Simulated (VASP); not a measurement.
Set up this calculation in VASP 6.6.1, as the native input.

```
Task                   : single point
Functional             : r2SCAN
Potentials or basis    : VASP PAW PBE potentials, release 64 (Ge_d)
Cutoff                 : 520 eV
k mesh                 : 10 × 10 × 10
Occupations            : gaussian, width 0.05 eV
Spin                   : no spin polarisation
Dipole correction      : no
Further INCAR settings : ALGO = Normal; EDIFF = 1e-06; NBANDS = 21
```

Ge:

```
CELL_PARAMETERS angstrom
0.00000 2.89949 2.68733
2.89949 0.00000 2.68733
2.89949 2.89949 0.00000
ATOMIC_POSITIONS crystal
Ge 0.50000 0.50000 0.50000
Ge 0.75000 0.75000 0.75000
```

This cell differs from its parent crystal: strain +0.025 along x and y, -0.050 along z.

One way to write it, as run:

POSCAR

```
Ge
1.0
    0.0000000000      2.8994892500      2.6873315000
    2.8994892500      0.0000000000      2.6873315000
    2.8994892500      2.8994892500      0.0000000000
Ge
2
Direct
    0.5000000000      0.5000000000      0.5000000000
    0.7500000000      0.7500000000      0.7500000000
```

INCAR.step1

```
SYSTEM = Ge
PREC = Accurate ; ENCUT = 520
ISMEAR = 0 ; SIGMA = 0.05
LREAL = .False. ; LASPH = .True.
NELM = 60 ; NBANDS = 21
GGA = PE ; ALGO = Normal
EDIFF = 1E-4 ; LWAVE = .True.
LCHARG = .False.
```

INCAR.step2

```
SYSTEM = Ge
PREC = Accurate ; ENCUT = 520
EDIFF = 1E-6 ; ISMEAR = 0
SIGMA = 0.05 ; LREAL = .False.
LASPH = .True. ; NELM = 60
ALGO = Normal ; ISIF = 2
LWAVE = .False. ; LCHARG = .False.
METAGGA = R2SCAN ; LMIXTAU = .True.
NBANDS = 21 ; ISTART = 1
```

KPOINTS

```
regular mesh
0
Gamma
  10 10 10
  0 0 0
```

Potentials or basis: VASP PAW PBE potentials, release 64 (Ge_d).

Launch:

```bash
$ cat potpaw_PBE.64/Ge_d/POTCAR > POTCAR
$ cp INCAR.step1 INCAR
$ mpirun -np 1 vasp_std > vasp.out
$ cp INCAR.step2 INCAR
$ mpirun -np 1 vasp_std > vasp.out
```

Results of the run:

- Pressure: 0.8 GPa
- Band gap on the k mesh: zero (bands 14 and 15 overlap by 0.10 eV)

Caveat: the cell differs from its parent crystal (strain +0.025 along x and y, -0.050 along z); the stress differs along the axes, from -1 to 4 GPa; semilocal functionals underestimate gaps, and a narrow one can read as zero; the PAW data sets were made with another functional, which shifts forces and pressure a little.

Wall time 6.5 min on 1 thread of Intel(R) Xeon(R) Platinum 8259CL CPU @ 2.50GHz (Skylake/Cascade Lake) (shared host), peak memory 0.21 GiB.
